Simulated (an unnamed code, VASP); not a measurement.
# Nb3Si2O in VASP and in the unnamed code

The input INCAR:

```
SYSTEM = Nb3Si2O
ALGO = Fast ; EDIFF = 1E-6
EDIFFG = -0.01 ; ENCUT = 600
GGA = PE ; IBRION = 2
ISIF = 3 ; ISMEAR = 0
KPAR = 4 ; LASPH = .TRUE.
LCHARG = .FALSE. ; LREAL = .FALSE.
LWAVE = .FALSE. ; NELM = 100
NSW = 100 ; PREC = Accurate
SIGMA = 0.1
```

KPOINTS

```
k-points
0
G
  6 6 8
  0 0 0
```

POSCAR

```
Nb3Si2O
1.0
    6.4551944329      0.0000000000      0.0000000000
    0.0000000000      6.4551944329      0.0000000000
    0.0000000000      0.0000000000      4.1496159637
Nb Si O
6 4 2
Direct
    0.5000000000      0.5000000000      0.0000000000
    0.8150703178      0.3150703178      0.5000000000
    0.0000000000      0.0000000000      0.0000000000
    0.1849296822      0.6849296822      0.5000000000
    0.3150703178      0.1849296822      0.5000000000
    0.6849296822      0.8150703178      0.5000000000
    0.1273042837      0.3726957163      0.0000000000
    0.8726957163      0.6273042837      0.0000000000
    0.3726957163      0.8726957163      0.0000000000
    0.6273042837      0.1273042837      0.0000000000
    0.5000000000      0.5000000000      0.5000000000
    0.0000000000      0.0000000000      0.5000000000
```

Input for the unnamed code:

```yaml
crystal:
  lattice:
    - [6.4551944235, 0.0, 0.0]
    - [0.0, 6.4551944235, 0.0]
    - [0.0, 0.0, 4.1496159783]
  atoms:
    - { symbol: Nb, position: [0.5, 0.5, 0.0] }
    - { symbol: Nb, position: [0.8150703179, 0.3150703179, 0.5] }
    - { symbol: Nb, position: [0.0, 0.0, 0.0] }
    - { symbol: Nb, position: [0.1849296821, 0.6849296821, 0.5] }
    - { symbol: Nb, position: [0.3150703179, 0.1849296821, 0.5] }
    - { symbol: Nb, position: [0.6849296821, 0.8150703179, 0.5] }
    - { symbol: Si, position: [0.1273042837, 0.3726957163, 0.0] }
    - { symbol: Si, position: [0.8726957163, 0.6273042837, 0.0] }
    - { symbol: Si, position: [0.3726957163, 0.8726957163, 0.0] }
    - { symbol: Si, position: [0.6273042837, 0.1273042837, 0.0] }
    - { symbol: O, position: [0.5, 0.5, 0.5] }
    - { symbol: O, position: [0.0, 0.0, 0.5] }
basis:
  ecutwfc: 420
kpoints:
  mp_grid: { grid: [6, 6, 8] }
hamiltonian:
  xc: pbe
scf:
  occupations: { method: gaussian, width: 0.1 }
output:
  forces: true
  stress: true
  eigenvalues: true
relax:
  adjacent_minimum: "off"
  f_tol: 0.01
  max_steps: 80
  cell: { stress_tol: 0.05 }
```

Alike in both runs: task relaxation of cell and atoms; functional PBE; k mesh 6 × 6 × 8; occupations gaussian, width 0.1 eV; no spin polarisation.

|  | VASP | unnamed code |
| --- | --- | --- |
| version | VASP 6.6.1 | unnamed code |
| potentials or method | VASP PAW PBE potentials, release 64 (Nb_sv, Si, O) | scalar-relativistic, plane waves, PAW |
| plane-wave cutoff (eV) | 600 | 420 |
| valence electrons in the cell | 106 | 106 |

VASP gave:

```
gap on the k mesh at the Fermi level, each at its own relaxed structure (eV)  : none
relaxed volume (Å³/atom)                                                      : 14.36
relaxed length of the cell vector where the two differ most in proportion (Å) : 6.448
```

Q: What did the unnamed code give for the same quantities?

A: gap on the k mesh at the Fermi level, each at its own relaxed structure (eV): none; relaxed volume (Å³/atom): 14.39; relaxed length of the cell vector where the two differ most in proportion (Å): 6.452.

A gap of «none» marks a metal or a gap that the smearing closes.

Time and hardware:

- unnamed code: 7.0 min of wall time on 1 thread of an Intel Xeon at 2.5 GHz (Skylake/Cascade Lake), started by `dft run input.yaml --threads 1 --pin off --max-ram 2560MiB --backend cpu --events-out ev --progress --plain --runs-dir out`.

Each run was timed once on a host shared with other jobs, which can slow it. The unnamed code's time covers its whole relaxation, of 5 steps. The unnamed code was a development build.
